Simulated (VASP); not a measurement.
Crystal: Mg2Si.

```
CELL_PARAMETERS angstrom
0.00000 3.16500 3.16500
3.16500 0.00000 3.16500
3.16500 3.16500 0.00000
ATOMIC_POSITIONS crystal
Si 0.00000 0.00000 0.00000
Mg 0.25000 0.25000 0.25000
Mg 0.75000 0.75000 0.75000
```

* Program: VASP 6.6.1
* Task: relaxation of cell and atoms
* Functional: PBE
* Dispersion: D3(BJ)
* Potentials or basis: VASP PAW PBE potentials, release 64 (Si, Mg)
* Cutoff: 600 eV
* k mesh: 10 × 10 × 10
* Occupations: gaussian, width 0.01 eV
* Spin: no spin polarisation

At the start: pressure -1.6 GPa; volume 21.14 Å³/atom.

**Question.** Where does the relaxation end?

**Answer.** Over 3 steps the energy falls by 3.1 meV/atom and the volume is 20.53 Å³/atom (-2.9 %); space group Fm-3m (No. 225, to 0.1 Å) before and after.

Step by step:
| step | energy change (eV) | largest force (eV/Å) | pressure (GPa) | volume (Å³) |
| --- | --- | --- | --- | --- |
| 1 | 0.0000 | 0.0000 | -1.62 | 63.41 |
| 2 | -0.0094 | 0.0000 | 0.13 | 61.47 |
| 3 | -0.0094 | 0.0000 | 0.00 | 61.60 |

Final structure:
```yaml
crystal:
  lattice:
    - [0.00000, 3.13459, 3.13459]
    - [3.13459, 0.00000, 3.13459]
    - [3.13459, 3.13459, 0.00000]
  atoms:
    - { symbol: Si, position: [0.00000, 0.00000, 0.00000] }
    - { symbol: Mg, position: [0.25000, 0.25000, 0.25000] }
    - { symbol: Mg, position: [0.75000, 0.75000, 0.75000] }
```

Cost: the PBE+D3(BJ) cell relaxation behind this (3 atoms in its input) took 52 s (wall time) on one MPI rank of Intel Xeon Platinum 8259CL (Skylake/Cascade Lake). Launch command: `mpirun -np 1 vasp_std > vasp.out`. The host was shared with other jobs, which can slow a run.
